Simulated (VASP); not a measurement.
A run of VASP 6.6.1:

File INCAR:

```
SYSTEM = BaO
  PREC = Accurate
  ENCUT = 600
  EDIFF = 1E-6
  ISMEAR = -1
  SIGMA = 0.05
  LREAL = .FALSE.
  LASPH = .TRUE.
  NELM = 120
  ALGO = Normal
  ISIF = 2
  LWAVE = .FALSE.
  LCHARG = .FALSE.
  GGA = PS
  IVDW = 12
  NBANDS = 15
  GGA_COMPAT = .FALSE.
```

KPOINTS

```
regular mesh
0
G
  8 8 8
  0 0 0
```

Contents of POSCAR:

```
BaO
1.0
    0.0000000000      2.7203218436      2.7203218436
    2.7203218436      0.0000000000      2.7203218436
    2.7203218436      2.7203218436      0.0000000000
Ba O
1 1
Direct
    0.0000000000      0.0000000000      0.0000000000
    0.5000000000      0.5000000000      0.5000000000
```

Potentials or basis: VASP PAW PBE potentials, release 64 (Ba_sv, O).

Run with:

```bash
$ cat potpaw_PBE.64/Ba_sv/POTCAR potpaw_PBE.64/O/POTCAR > POTCAR
$ mpirun -np 1 vasp_std > vasp.out
```

Hardware: 1 thread of Intel(R) Xeon(R) Platinum 8488C (Sapphire Rapids), on a shared host.

How long does it take, and how much memory?

It took 17 s on 1 thread of Intel(R) Xeon(R) Platinum 8488C (Sapphire Rapids), on a shared host, peak memory 0.19 GiB. Counts: scf iterations 12, k points 29.
